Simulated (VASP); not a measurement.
# H2Pt9Se18S in VASP: a series of runs

H2Pt9Se18S is run at these levels: PBEsol; tasks: single point.

Program: VASP 6.6.1. These are calculated values, not measurements. Logs are shortened: lines on timing, memory, paths and dates and some standing lists are left out, and cuts for length are marked.

### Step 1. The cell of the first run

The cell holds a slab with vacuum, 30 atoms: a = 11.250 Å, b = 11.250 Å, c = 13.900 Å, α = 90.00°, β = 90.00°, γ = 120.00°.

### Step 2. Single point, PBEsol

Input file INCAR:

```
ALGO = Normal ; EDIFF = 1E-6
ENCUT = 400 ; GGA = PS
GGA_COMPAT = F ; ISIF = 2
ISMEAR = -1 ; LASPH = T
LCHARG = F ; LREAL = F
LWAVE = F ; NBANDS = 124
NELM = 120 ; NELMDL = -8
PREC = Accurate ; SIGMA = 0.05
```

Input file KPOINTS:

```
k-points
0
Gamma
  1 1 1
```

Input file POSCAR:

```
H2Pt9Se18S
1.0
   11.2500000000      0.0000000000      0.0000000000
   -5.6250000000      9.7427860000      0.0000000000
    0.0000000000      0.0000000000     13.9000000000
Pt Se S H
9 18 1 2
Direct
    0.0032999779      0.0207332892      0.1503956835
    0.0153807234      0.3489658913      0.1674172662
   -0.0071265006      0.6764492210      0.1647913669
    0.3338237807     -0.0068768831      0.1614028777
    0.3502716115      0.3414321119      0.1673021583
    0.3518794776      0.6824433997      0.1681726619
    0.6719937644      0.0136408621      0.1752517986
    0.6675027896      0.3249789126      0.1881294964
    0.6581915813      0.6749609403      0.1648489209
    0.2259101238      0.1008335809      0.2564676259
    0.1241259622      0.2434519243      0.0740143885
    0.2328606070      0.4429123251      0.2605971223
    0.1006632161      0.5497708766      0.0661438849
    0.2105741049      0.7691126542      0.2811942446
    0.1204732506      0.8947953901      0.0850000000
    0.5556835805      0.1141049388      0.2741294964
    0.4449069503      0.2142405673      0.0722877698
    0.5828443718      0.4664887436      0.2695899281
    0.4497438455      0.5579410243      0.0781438849
    0.5651698808      0.7946597616      0.2756330935
    0.4719949766      0.9114743976      0.0877482014
    0.9046144756      0.1361622846      0.2641223022
    0.7700505265      0.2289899419      0.0791870504
    0.9205436622      0.4613362133      0.2534892086
    0.7610610582      0.5513310053      0.1019640288
    0.8773970517      0.8015674367      0.2482589928
    0.7703813047      0.9142559428      0.0783812950
    0.3875309949      0.8900842121      0.4694100719
    0.3844496144      0.9778414511      0.3997338129
    0.4364068978      0.8531337956      0.4012877698
```

Potentials or basis: VASP PAW PBE potentials, release 64 (Pt, Se, S, H).

Started as:

```sh
cat potpaw_PBE.64/Pt/POTCAR potpaw_PBE.64/Se/POTCAR potpaw_PBE.64/S/POTCAR potpaw_PBE.64/H/POTCAR > POTCAR
mpirun -np 1 vasp_gam > vasp.out
```

OUTCAR:

```text
EDIFF = 1E-6
   ENCUT = 400
   GGA = PS
   ISIF = 2
   ISMEAR = -1
   LASPH = T
   LREAL = F
   NELM = 120
   NELMDL = -8
   PREC = Accurate

 ion  position               nearest neighbor table
   1  0.003  0.021  0.150-  11 2.42  27 2.48  15 2.54  26 2.54  22 2.62  10 2.65
   2  0.015  0.349  0.167-  24 2.35  13 2.42  11 2.46  22 2.47  12 2.49  23 2.69
   3  0.993  0.676  0.165-  15 2.41  25 2.42  24 2.46  26 2.62  13 2.67  14 2.67
   4  0.334  0.993  0.161-  15 2.34  21 2.39  10 2.48  17 2.49  16 2.67  14 2.75
   5  0.350  0.341  0.167-  19 2.45  12 2.50  17 2.54  11 2.56  10 2.65  18 2.68
   6  0.352  0.682  0.168-  21 2.50  19 2.51  20 2.56  12 2.66  14 2.74  13 2.83   9 3.49
   7  0.672  0.014  0.175-  21 2.30  27 2.35  23 2.49  16 2.52  20 2.55  22 2.58
   8  0.668  0.325  0.188-  16 2.38  23 2.46  18 2.50  25 2.52  24 2.63  17 2.70
   9  0.658  0.675  0.165-  19 2.37  25 2.38  26 2.44  18 2.52  20 2.59  27 2.62   6 3.49
  10  0.226  0.101  0.256-   4 2.48   1 2.65   5 2.65
  11  0.124  0.243  0.074-   1 2.42   2 2.46   5 2.56
  12  0.233  0.443  0.261-   2 2.49   5 2.50   6 2.66
  13  0.101  0.550  0.066-   2 2.42   3 2.67   6 2.83
  14  0.211  0.769  0.281-   3 2.67   6 2.74   4 2.75
  15  0.120  0.895  0.085-   4 2.34   3 2.41   1 2.54
[... 10 lines left out ...]
  26  0.877  0.802  0.248-   9 2.44   1 2.54   3 2.62
  27  0.770  0.914  0.078-   7 2.35   1 2.48   9 2.62
  28  0.388  0.890  0.469-  30 1.27  29 1.40
  29  0.384  0.978  0.400-  28 1.40
  30  0.436  0.853  0.401-  28 1.27

  LATTYP: Found a hexagonal cell.
 ALAT       =    11.2500000000
 C/A-ratio  =     1.2355555556

  Lattice vectors:

 A1 = (  11.2500000000,   0.0000000000,   0.0000000000)
 A2 = (  -5.6250000000,   9.7427860000,   0.0000000000)
 A3 = (   0.0000000000,   0.0000000000,  13.9000000000)

Analysis of symmetry for initial positions (statically):
=====================================================================
 Subroutine PRICEL returns:
 Original cell was already a primitive cell.

 Routine SETGRP: Setting up the symmetry group for a
 hexagonal supercell.

 Subroutine GETGRP returns: Found  1 space group operations
 (whereof  1 operations were pure point group operations)
 out of a pool of 24 trial point group operations.

The static configuration has the point symmetry C_1 .

Analysis of symmetry for dynamics (positions and initial velocities):
=====================================================================
[... 146 lines left out ...]
   IBRION =     -1    ionic relax: 0-MD 1-quasi-New 2-CG
   NFREE  =      0    steps in history (QN), initial steepest desc. (CG)
   ISIF   =      2    stress and relaxation
   ISYM   =      2    0-nonsym 1-usesym 2-fastsym
   POTIM  = 0.5000    time-step for ionic-motion
   TEBEG  =    0.0;   TEEND  =   0.0 temperature during run
   PSTRESS=    0.0 pullay stress
   NELECT =     206.0000    total number of electrons
   NUPDOWN=      -1.0000    fix difference up-down
   EMIN   =  10.00;   EMAX   =-10.00  energy-range for DOS
   EFERMI =   0.00;   METHOD = LEGACY
   ISMEAR =    -1;   SIGMA  =   0.05  broadening in eV -4-tet -1-fermi 0-gaus
   EFERMI_NEDOS =   21; number of points for ismear=-14 and -15
   IALGO  =     38    algorithm
   IMIX   =      4    mixing-type and parameters
     AMIX     =   0.40;   BMIX     =  1.00
     AMIX_MAG =   1.60;   BMIX_MAG =  1.00
  volume/ion in A,a.u.               =      50.78       342.71
  Fermi-wavevector in a.u.,A,eV,Ry     =   0.840260  1.587861  9.606217  0.706037
  Thomas-Fermi vector in A             =   1.954613
   LORBIT       =      0    0 simple, 1 ext, 2 COOP (PROOUT), +10 PAW based schemes
   GGA     = PS    functional components
   LHFCALC =     F    Hartree Fock is set to
   AEXX    =    0.0000 exact exchange contribution
   IVDW    =     0    specifies the selected vdW correction
   LEPSILON=     F    determine dielectric tensor
   LRPA    =     F    only Hartree local field effects (RPA)
 non-spin polarized calculation
  energy-cutoff  :      400.00
  volume of cell :     1523.53
 maximum number of plane-waves:     13841
 NGX is ok and might be reduce to    80
   NGX = 37   NGY = 37   NGZ = 45

 number of electron     206.0000004 magnetization

 Free energy of the ion-electron system (eV)
  ---------------------------------------------------
  ext. energy  EPLUGINS =         0.00000000
  ---------------------------------------------------
  free energy    TOTEN  =      -149.43902929 eV

  energy without entropy =     -149.43893842  energy(sigma->0) =     -149.43898386

 E-fermi :  -0.8405     XC(G=0):  -4.9554

 val. band max:       -1.3586944420   @ k =   0.0000   0.0000   0.0000
 cond. band min:      -0.3314683460   @ k =   0.0000   0.0000   0.0000
 fundamental gap:      1.0272260960
 Fermi energy:        -0.8404768880

 k-point     1 :       0.0000    0.0000    0.0000
  band No.  band energies     occupation
      1     -15.8685      2.00000
      2     -15.2109      2.00000
      3     -15.0020      2.00000
      4     -14.9413      2.00000
      5     -14.8577      2.00000
      6     -14.8447      2.00000
[... 107 lines left out ...]
    114       0.7382      0.00000
    115       0.8245      0.00000
 [bands above 115 left out]

------------------------ aborting loop because EDIFF is reached ----------------------------------------

  FORCE on cell =-STRESS in cart. coord.  units (eV):
  Direction    XX          YY          ZZ          XY          YZ          ZX
  --------------------------------------------------------------------------------------
  -------------------------------------------------------------------------------------
  Total       -0.7752003     -3.6136826      0.5874913     -1.9203760      2.0293585     -5.5961266
  in kB       -0.8152185     -3.8002319      0.6178194     -2.0195117      2.1341201     -5.8850158
  external PRESSURE =      -1.3325437 kB  Pullay stress =       0.0000000 kB

 VOLUME and BASIS-vectors are now :
 -----------------------------------------------------------------------------
  energy-cutoff  :      400.00
  volume of cell :     1523.53
      direct lattice vectors                 reciprocal lattice vectors
    11.250000000  0.000000000  0.000000000     0.088888889  0.051320023  0.000000000
    -5.625000000  9.742786000  0.000000000     0.000000000  0.102640046  0.000000000
     0.000000000  0.000000000 13.900000000     0.000000000  0.000000000  0.071942446

 POSITION                                       TOTAL-FORCE (eV/Angst)
 -----------------------------------------------------------------------------------
     -0.07950      0.20200      2.09050         0.680179     -0.819113      2.474426
     -1.78990      3.39990      2.32710        -0.039654     -0.917109     -1.041478
      7.36480      6.59050      2.29060         1.169867     -0.220420      1.342286
     -1.83080      9.67579      2.24350         0.421305      1.131276      3.053995
      2.02000      3.32650      2.32550        -0.564598     -0.973770      0.667404
      0.11990      6.64890      2.33760        -1.183627     -1.246630      0.841762
[... 22 lines left out ...]
     -1.17530      9.52690      5.55630         0.046986     -0.206135      0.823686
      0.11070      8.31190      5.57790         2.050790     -1.085991     -1.851954
 -----------------------------------------------------------------------------------
    total drift:                                0.000308     -0.000622      0.000543

  FREE ENERGIE OF THE ION-ELECTRON SYSTEM (eV)
  ---------------------------------------------------
  free  energy   TOTEN  =      -149.4390292908 eV

  energy  without entropy=     -149.4389384223  energy(sigma->0) =     -149.43898386
```

stdout:

```text
POSCAR found type information on POSCAR PtSeS H
 POSCAR found :  4 types and      30 ions
 scaLAPACK will be used
 -----------------------------------------------------------------------------
|                                                                             |
|                                                                             |
|     You have a (more or less) 'large supercell' and for larger cells it     |
|     might be more efficient to use real-space projection operators.         |
|     Therefore, try LREAL= Auto in the INCAR file.                           |
|     Mind: For very accurate calculation, you might also keep the            |
|     reciprocal projection scheme (i.e. LREAL=.FALSE.).                      |
|                                                                             |
 -----------------------------------------------------------------------------

 -----------------------------------------------------------------------------
|                                                                             |
|                                                                             |
|     You enforced a specific xc type in the INCAR file but a different       |
|     I HOPE YOU KNOW WHAT YOU ARE DOING!                                     |
|                                                                             |
 -----------------------------------------------------------------------------

 LDA part: xc-table for (Slater+PW92), standard interpolation
 POSCAR, INCAR and KPOINTS ok, starting setup
 FFT: planning ... GRIDC
 FFT: planning ... GRID_SOFT
 FFT: planning ... GRID
 WAVECAR not read
 entering main loop
```

It took 4.2 min on 1 thread of AMD EPYC 9R45 (Zen 5), shared host; peak memory 1.1 GiB.

Results:

```yaml
Free_energy: -149.4390 eV
Largest_force: 3.284 eV/Å
```

Forces on the atoms (eV/Å):
```
Pt   0.680 -0.819  2.474
Pt  -0.040 -0.917 -1.041
Pt   1.170 -0.220  1.342
Pt   0.421  1.131  3.054
Pt  -0.565 -0.974  0.667
Pt  -1.184 -1.247  0.842
Pt   0.773  1.252  2.737
Pt  -0.287  2.333 -1.255
Pt   0.740  1.359  1.553
Se  -0.722  0.695 -0.835
Se   0.689  0.052 -0.299
Se   0.208  1.000 -0.550
Se   0.650  1.642  0.719
Se   0.255  0.349 -2.381
Se  -1.533 -0.370 -2.163
Se  -0.023 -0.952 -0.325
Se   0.337  0.647  0.894
Se  -1.120 -1.005 -0.174
Se  -0.938  0.140 -0.445
Se  -0.310 -0.156 -1.347
Se  -1.375 -2.131 -1.815
Se   0.161 -0.699 -0.568
Se   0.744  0.261  0.458
Se  -1.960 -0.056  1.427
Se   0.806 -0.688 -2.295
Se   1.259  0.304  0.108
Se   1.055 -0.957 -1.238
S   -1.990  1.320  1.482
H    0.047 -0.206  0.824
H    2.051 -1.086 -1.852
```

Caveat: the k points lie up to 0.64 Å⁻¹ apart; the atoms stand as in a frame of molecular dynamics; the PAW data sets were made with another functional, which shifts forces and pressure a little; spin-orbit coupling is left out, which moves the levels of the heavy elements.

### Step 3. Single point, PBEsol

Input file INCAR:

```
PREC = Accurate
ENCUT = 400
EDIFF = 1E-6
ISMEAR = -1
SIGMA = 0.05
LREAL = False
LASPH = True
NELM = 120
ALGO = Normal
ISIF = 2
LWAVE = False
LCHARG = True
GGA = PS
LELF = True
LVHAR = True
NBANDS = 124
GGA_COMPAT = False
NELMDL = -8
```

Input file KPOINTS:

```
regular mesh
0
Gamma
  1 1 1
```

Input file POSCAR:

```
H2Pt9Se18S
1.0
   11.2500000000      0.0000000000      0.0000000000
   -5.6250000000      9.7427860000      0.0000000000
    0.0000000000      0.0000000000     13.9000000000
Pt Se S H
9 18 1 2
Direct
   -0.0013851646      0.0151496707      0.1591438849
    0.0165089812      0.3528046290      0.1509640288
    0.0078688328      0.6887865545      0.1615611511
    0.3287744370     -0.0136511261      0.1768417266
    0.3476816164      0.3472210105      0.1822517986
    0.3339214803      0.6767674051      0.1722877698
    0.6733794050      0.0164121433      0.1980503597
    0.6819849828      0.3419966322      0.1782302158
    0.6639516747      0.6853789050      0.1707985612
    0.2183252377      0.1074949198      0.2515323741
    0.1253490623      0.2402803469      0.0569064748
    0.2225978805      0.4877557610      0.2733741007
    0.1199400286      0.5781200572      0.0901654676
    0.2273394467      0.7890966711      0.2569064748
    0.1042489693      0.8966223830      0.0658848921
    0.5535618986      0.1077104639      0.2885467626
    0.4408098442      0.2188285774      0.0979064748
    0.5854999194      0.4687776166      0.2718201439
    0.4493876500      0.5441975221      0.0719352518
    0.5622367820      0.7758868972      0.2691438849
    0.4649887462      0.8890886036      0.0878561151
    0.9432623138      0.1518046275      0.2558129496
    0.7643997195      0.2275016612      0.0951223022
    0.9204696316      0.4756237076      0.2562014388
    0.7706770360      0.5732651831      0.0806618705
    0.9006044932      0.8022756530      0.2542302158
    0.7673151317      0.9155902634      0.0793956835
    0.4012697494      0.8871794988      0.4861223022
    0.2926747315      0.8729227964      0.5332230216
    0.4266839870      1.0143813074      0.4504028777
```

Potentials or basis: VASP PAW PBE potentials, release 64 (Pt, Se, S, H).

Started as:

```sh
cat potpaw_PBE.64/Pt/POTCAR potpaw_PBE.64/Se/POTCAR potpaw_PBE.64/S/POTCAR potpaw_PBE.64/H/POTCAR > POTCAR
mpirun -np 1 vasp_gam > vasp.out
```

Wall time 4.7 min (1 thread of AMD EPYC 9R45 (Zen 5), shared host); peak memory 1.1 GiB.

The run converged. Its results:

* Free energy: -148.9917 eV
* Largest force: 4.850 eV/Å

Forces on the atoms (eV/Å):
```
Pt   1.844  0.062 -1.682
Pt  -0.533 -0.355  2.393
Pt  -0.958 -0.823  1.176
Pt   0.173  4.373 -2.091
Pt  -0.517 -0.743 -0.473
Pt   1.952  0.774  0.075
Pt   0.957 -0.480 -1.248
Pt  -3.085  1.759  2.177
Pt   2.347 -0.874 -0.890
Se  -0.362  0.517  0.905
Se   0.189  0.035  1.551
Se   1.115 -2.668 -0.233
Se   0.038  0.399 -3.427
Se  -0.453 -2.445  1.843
Se   0.481  0.601  0.194
Se  -0.325  0.705 -1.087
Se   0.776  0.310 -0.284
Se  -0.909 -0.453 -0.642
Se  -0.680  1.001  1.273
Se  -1.513  0.795  0.753
Se  -0.687  1.117  0.038
Se  -2.140 -0.233  0.632
Se   2.413 -1.332 -1.592
Se  -0.452 -1.071 -0.231
Se   0.680 -0.476 -0.177
Se  -0.684 -0.169  0.168
Se   0.331 -0.239  0.784
S    0.317  0.967 -0.677
H   -0.712 -0.200  0.437
H    0.397 -0.853  0.334
```

Levels at points of the mesh, in eV from the Fermi level:
```csv
k point,band 100,band 101,band 102,band 103,band 104,band 105,band 106,band 107
"(0.00, 0.00, 0.00)",-0.93,-0.78,-0.63,-0.40,0.41,0.59,0.62,0.80
```

Caveat: the k points lie up to 0.64 Å⁻¹ apart; the atoms stand as in a frame of molecular dynamics; the PAW data sets were made with another functional, which shifts forces and pressure a little; spin-orbit coupling is left out, which moves the levels of the heavy elements.
